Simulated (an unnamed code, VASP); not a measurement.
# KCl in VASP and in the unnamed code

```
K Cl
1.0
     5.53724    0.00000    0.00000
    -2.76862    4.79539    0.00000
     0.00000    0.00000    6.46503
K Cl
2 2
Direct
  0.33333 0.66667 0.93750
  0.66667 0.33333 0.43750
  0.33333 0.66667 0.43750
  0.66667 0.33333 0.93750
```

Change from the starting cell: hydrostatic strain +3.6%.

Alike in both runs: task single point; functional r2SCAN; k mesh 6 × 6 × 4; no spin polarisation.

|  | VASP | unnamed code |
| --- | --- | --- |
| version | VASP 6.6.1 | unnamed code |
| potentials or method | VASP PAW PBE potentials, release 64 (K_sv, Cl) | plane waves, PAW |
| plane-wave cutoff (eV) | 520 | 500 |
| occupations | gaussian, width 0.01 eV | fixed |
| valence electrons in the cell | 32 | 32 |

|  | VASP | unnamed code | unnamed code less VASP |
| --- | --- | --- | --- |
| gap on the k mesh at the Fermi level (eV) | 5.18 | 5.18 | -0.002 |
| pressure (GPa) | -1.2 | -1.2 | +0.03 |
| traceless stress, the component that is largest in VASP (GPa) | -0.17 | -0.17 | -0.002 |

VASP's potentials were made for PBE, not for r2SCAN.

How long it took:

- unnamed code: 4.8 s of wall time on 4 threads (processor not recorded), started by `dft run input.yaml --threads 4 --pin off --max-ram 3686MiB --backend cpu --events-out ev --progress --plain --runs-dir out`.

Each time is that of a single run on a shared host, so it is rough. A time includes anything else that the run computed. The unnamed code was a development build.
